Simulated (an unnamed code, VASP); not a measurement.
## Two plane-wave programs on SnPb3S4

```
Sn Pb S
1.0
     5.97322    0.00000    0.00000
     0.00000    5.97322    0.00000
     0.00000    0.00000    5.97322
Sn Pb S
1 3 4
Cartesian
  0.0000 0.0000 0.0000
  2.9866 2.9866 0.0000
  0.0000 2.9866 2.9866
  2.9866 0.0000 2.9866
  0.0000 0.0000 2.9866
  2.9866 0.0000 0.0000
  0.0000 2.9866 0.0000
  2.9866 2.9866 2.9866
```

Alike in both runs: task relaxation of cell and atoms; functional PBE; k mesh 6 × 6 × 6; occupations gaussian, width 0.1 eV; no spin polarisation.

```csv
,VASP,unnamed code
version,VASP 6.6.1,unnamed code
potentials or method,"VASP PAW PBE potentials, release 64 (Sn_d, Pb_d, S)","scalar-relativistic, plane waves, PAW"
plane-wave cutoff (eV),600,420
valence electrons in the cell,80,80
```

```tsv
	VASP	unnamed code	unnamed code less VASP
gap on the k mesh at the Fermi level, each at its own relaxed structure (eV)	none	none	-
relaxed volume (Å³/atom)	26.64	26.64	0.000
relaxed length of the cell vector where the two differ most in proportion (Å)	5.973	5.973	0.0000
```

A gap of «none» marks a metal or a gap that the smearing closes.

Spin-orbit coupling is off throughout. Noted on VASP's run: the relaxation stopped at its first step, so nothing moved.

How long it took:

- unnamed code: 8.4 s of wall time on 4 threads of an Arm Neoverse V1, started by `dft run input.yaml --threads 4 --pin off --max-ram 8192MiB --backend cpu --events-out ev --progress --plain --runs-dir out`.

Each run was timed once on a host shared with other jobs, which can slow it. The unnamed code's time covers its whole relaxation, of 2 steps. The unnamed code was a development build. These times show the scale of the cost.
